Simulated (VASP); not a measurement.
Input of a VASP 6.6.1 run:

Contents of INCAR:

```
PREC = Accurate
ENCUT = 520
EDIFF = 1E-6
ISMEAR = 0
SIGMA = 0.1
LREAL = False
LASPH = True
NELM = 120
ALGO = Normal
ISIF = 2
LWAVE = False
LCHARG = True
GGA = PE
LELF = True
LVHAR = True
NBANDS = 34
GGA_COMPAT = False
```

The input KPOINTS:

```
Automatic mesh
0
Gamma
  4 4 4
```

POSCAR

```
Mg
1.0
    4.5221932693      2.2610966347      6.7832899040
    4.5221932693     -2.2610966347     -6.7832899040
   -4.5221932693      6.7832899040     -2.2610966347
Mg
19
Direct
    0.6477875061      0.9503193791      0.1003099985
    0.2496805052      0.7499906125      0.4974681235
    0.1499905598      0.4525224328      0.1003099985
    0.5985043404      0.8000303580      0.3985347580
    0.4999564515      0.5013919054      0.0013484165
    0.9522124871      0.8496805579      0.2996898892
    0.2000303716      0.6014955217      0.8015258933
    0.1000435791      0.2986080248      0.3986516039
    0.5500000004      0.6500000608      0.6999999804
    0.0014955575     -0.0000303835      0.0014651740
    0.4500093824      0.3474774532      0.2996898892
    0.9013919701      0.7000435212      0.6014355509
    0.8000000187      0.3999999541      0.2000000323
    0.0499999196      0.1499999800      0.6999999804
    0.3999695927      0.1985044306      0.5984740233
    0.8525224975      0.5522124667      0.9025319700
    0.7474774294      0.2477875520      0.4974680351
    0.3503195033      0.0500094725      0.9025319700
    0.6986080010      0.0999564090      0.7985644100
```

Potentials or basis: VASP PAW PBE potentials, release 64 (Mg).

Launch:

```console
$ cat potpaw_PBE.64/Mg/POTCAR > POTCAR
$ mpirun -np 1 vasp_std > vasp.out
```

Question: Estimate the pressure.

Answer: -0.6 GPa.

Question: What does it give for the band gap on the k mesh?

Answer: Zero (bands 19 and 20 overlap by 1.31 eV).

Question: What does it give for the largest force?

Answer: 0.012 eV/Å.

Forces on the atoms (eV/Å):
```
Mg  -0.006 -0.001 -0.010
Mg   0.006 -0.010  0.001
Mg   0.006 -0.001 -0.010
Mg   0.000 -0.004 -0.006
Mg   0.000  0.001 -0.007
Mg   0.006  0.001  0.010
Mg   0.000  0.006 -0.004
Mg   0.000 -0.001  0.007
Mg   0.000  0.000  0.000
Mg   0.000  0.004  0.006
Mg  -0.006  0.001  0.010
Mg   0.000  0.007  0.001
Mg   0.000  0.000  0.000
Mg   0.000  0.000  0.000
Mg   0.000 -0.006  0.004
Mg   0.006  0.010 -0.001
Mg  -0.006 -0.010  0.001
Mg  -0.006  0.010 -0.001
Mg   0.000 -0.007 -0.001
```

Cost: the PBE single point behind this (19 atoms in its input) took 6.3 min on one MPI rank of virtual AMD Turin. The host was shared with other jobs.
